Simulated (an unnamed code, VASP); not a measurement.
# TiCo: VASP beside the unnamed code

File INCAR:

```
PREC = Accurate
ENCUT = 600
EDIFF = 1E-7
ISMEAR = 0
SIGMA = 0.1
LREAL = False
LASPH = True
NELM = 200
ALGO = Normal
ISIF = 3
LWAVE = False
LCHARG = False
ISPIN = 2
MAGMOM = 0 0.57
LORBIT = 11
LMAXMIX = 4
GGA = PE
IBRION = 2
NSW = 80
EDIFFG = -0.01
GGA_COMPAT = False
NELMIN = 4
```

Contents of KPOINTS:

```
Automatic mesh
0
Gamma
  14 14 14
```

Contents of POSCAR:

```
TiCo
1.0
    2.9734007938      0.0000000000      0.0000000000
    0.0000000000      2.9734007938      0.0000000000
    0.0000000000      0.0000000000      2.9734007938
Ti Co
1 1
Direct
    0.5000000000      0.5000000000      0.5000000000
    0.0000000000      0.0000000000      0.0000000000
```

Input for the unnamed code:

```yaml
crystal:
  lattice:
    - [2.9734007938, 0.0, 0.0]
    - [0.0, 2.9734007938, 0.0]
    - [0.0, 0.0, 2.9734007938]
  atoms:
    - { symbol: Ti, position: [0.5, 0.5, 0.5] }
    - { symbol: Co, position: [0.0, 0.0, 0.0], spin: 0.57 }
basis:
  ecutwfc: 420
kpoints:
  mp_grid: { grid: [14, 14, 14] }
hamiltonian:
  xc: pbe
scf:
  occupations: { method: gaussian, width: 0.1 }
output:
  forces: true
  stress: true
  eigenvalues: true
  populations: true
magnetization:
  spin_polarized: true
relax:
  adjacent_minimum: "off"
  f_tol: 0.01
  max_steps: 60
  cell: { stress_tol: 0.1 }
```

Alike in both runs: task relaxation of cell and atoms; functional PBE; k mesh 14 × 14 × 14; occupations gaussian, width 0.1 eV; collinear spin.

|  | VASP | unnamed code |
| --- | --- | --- |
| version | VASP 6.6.1 | unnamed code |
| potentials or method | VASP PAW PBE potentials, release 64 (Ti_sv, Co) | scalar-relativistic, plane waves, PAW |
| plane-wave cutoff (eV) | 600 | 420 |
| valence electrons in the cell | 21 | 29 |

VASP gave:

* gap on the k mesh at the Fermi level, each at its own relaxed structure (eV): none
* net moment per atom (μB): 0.44
* size of the moment on the site where the two differ most (μB): 0.95
* relaxed volume (Å³/atom): 13.26
* relaxed length of the cell vector where the two differ most in proportion (Å): 2.982

Task: Which values does the unnamed code return?

Result: gap on the k mesh at the Fermi level, each at its own relaxed structure (eV): none; net moment per atom (μB): 0.44; size of the moment on the site where the two differ most (μB): 0.99; relaxed volume (Å³/atom): 13.30; relaxed length of the cell vector where the two differ most in proportion (Å): 2.985.

Site moments also hang on the region over which each program counts them. A gap of «none» marks a metal or a gap that the smearing closes. VASP's potentials hold 21 valence electrons a cell and the unnamed code's 29, so a difference there can come from the potentials and not from the codes.
